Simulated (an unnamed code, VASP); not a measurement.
**Ni in VASP and in the unnamed code**

```xyz
1
Lattice="-1.3837 1.3837 1.3837 1.3837 -1.3837 1.3837 1.3837 1.3837 -1.3837" Properties=species:S:1:pos:R:3 pbc="T T T"
Ni    0.0000    0.0000    0.0000
```

Alike in both runs: task single point; functional PBEsol; k mesh 22 × 22 × 22; occupations gaussian, width 0.1 eV; collinear spin.

|  | VASP | unnamed code |
| --- | --- | --- |
| version | VASP 6.6.1 | unnamed code |
| potentials or method | VASP PAW PBE potentials, release 64 (Ni) | scalar-relativistic, plane waves, PAW |
| plane-wave cutoff (eV) | 520 | 420 |
| valence electrons in the cell | 10 | 18 |

```csv
,VASP,unnamed code,unnamed code less VASP
gap on the k mesh at the Fermi level (eV),none,none,-
pressure (GPa),-2.9,-2.8,+0.10
net moment per atom (μB),0.52,0.53,+0.008
size of the moment on the site where the two differ most (μB),0.53,0.56,+0.029
```

VASP's potentials were made for PBE, not for PBEsol. Site moments also hang on the region over which each program counts them. A gap of «none» marks a metal or a gap that the smearing closes. The functional is the same, so the differences come from potentials, cutoffs and numerics. VASP's potentials hold 10 valence electrons a cell and the unnamed code's 18, so a difference there can come from the potentials and not from the codes.

Run times:

- unnamed code: 22 s of wall time on 1 thread of an Intel Xeon at 2.5 GHz (Skylake/Cascade Lake), started by `dft run input.yaml --threads 1 --pin off --max-ram 2560MiB --backend cpu --events-out ev --progress --plain --runs-dir out`.

Each time is that of a single run on a host shared with other jobs, which can slow it. A run may also have computed things that aren't shown. The unnamed code was a development build. These times show the scale of the cost.
